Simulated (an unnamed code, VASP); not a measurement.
Two plane-wave programs on Ag2O

```xyz
6
Lattice="4.7546 0.0000 0.0000 0.0000 4.7546 0.0000 0.0000 0.0000 4.7546" Properties=species:S:1:pos:R:3 pbc="T T T"
Ag    1.1887    1.1887    1.1887
Ag    1.1887    3.5660    3.5660
Ag    3.5660    3.5660    1.1887
Ag    3.5660    1.1887    3.5660
O     0.0000    0.0000    0.0000
O     2.3773    2.3773    2.3773
```

Alike in both runs: functional PBE; dispersion D3(BJ); k mesh 8 × 8 × 8; occupations gaussian, width 0.1 eV; no spin polarisation.

The unnamed code relaxed the structure, and its values are those at the end. VASP's run is a single point on that final structure, the one shown.

|  | VASP | unnamed code |
| --- | --- | --- |
| version | VASP 6.6.1 | unnamed code |
| potentials or method | VASP PAW PBE potentials, release 64 (Ag, O) | scalar-relativistic, plane waves, PAW |
| plane-wave cutoff (eV) | 600 | 420 |
| valence electrons in the cell | 56 | 88 |

```tsv
	VASP	unnamed code	unnamed code less VASP
gap on the k mesh at the Fermi level (eV)	none	none	-
pressure (GPa)	-0.2	0.0	+0.19
```

A gap of «none» marks a metal or a gap that the smearing closes. VASP's potentials hold 56 valence electrons a cell and the unnamed code's 88, so a difference there can come from the potentials and not from the codes.

Cost of the runs:

- unnamed code: 19 s of wall time on 2 threads of an Arm Neoverse V2, started by `dft run input.yaml --threads 2 --pin off --max-ram 5120MiB --backend cpu --events-out ev --progress --plain --runs-dir out`.

Each time is that of a single run on a host shared with other jobs, which can slow it. The unnamed code's time covers its whole relaxation, of 4 steps. The unnamed code was a development build. These times show the scale of the cost.
